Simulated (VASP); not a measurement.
Wanted: the native input for a VASP 6.6.1 run.

```yaml
Task: single point
Functional: PBE
Potentials_or_basis: VASP PAW PBE potentials, release 64 (Pt)
Cutoff: 400 eV
k_mesh: 1 × 1 × 8
Occupations: methfessel-paxton, width 0.02 eV
Spin: no spin polarisation
Dipole_correction: no
Further_INCAR_settings: ALGO = Normal; EDIFF = 1e-06; NBANDS = 17
```

The structure of Pt2 lies in POSCAR:

```
Pt
1.0
    8.0000000000      0.0000000000      0.0000000000
    0.0000000000      8.0000000000      0.0000000000
    0.0000000000      0.0000000000      4.8000000000
Pt
2
Direct
    0.5000000000      0.5000000000      0.0000000000
    0.5200000000      0.5000000000      0.5000000000
```

These files were run (other wordings do the same):

INCAR

```
ALGO = Normal
EDIFF = 1E-6
ENCUT = 400
GGA = PE
GGA_COMPAT = False
ISIF = 2
ISMEAR = 1
LASPH = True
LCHARG = False
LREAL = False
LWAVE = False
NBANDS = 17
NELM = 120
PREC = Accurate
SIGMA = 0.02
```

KPOINTS

```
k-points
0
Gamma
  1 1 8
```

Potentials or basis: VASP PAW PBE potentials, release 64 (Pt).

Run with:

```bash
$ cat potpaw_PBE.64/Pt/POTCAR > POTCAR
$ mpirun -np 1 vasp_std > vasp.out
```

It gave:

```
Largest force                   : 0.720 eV/Å
Gap between the frontier levels : zero (bands 10 and 11 overlap by 1.16 eV)
```

Caveat: spin-orbit coupling is left out, which moves the levels of the heavy elements.

Wall time 14 s on 1 thread of Intel Xeon 8481C, on a shared host, peak memory 0.27 GiB.
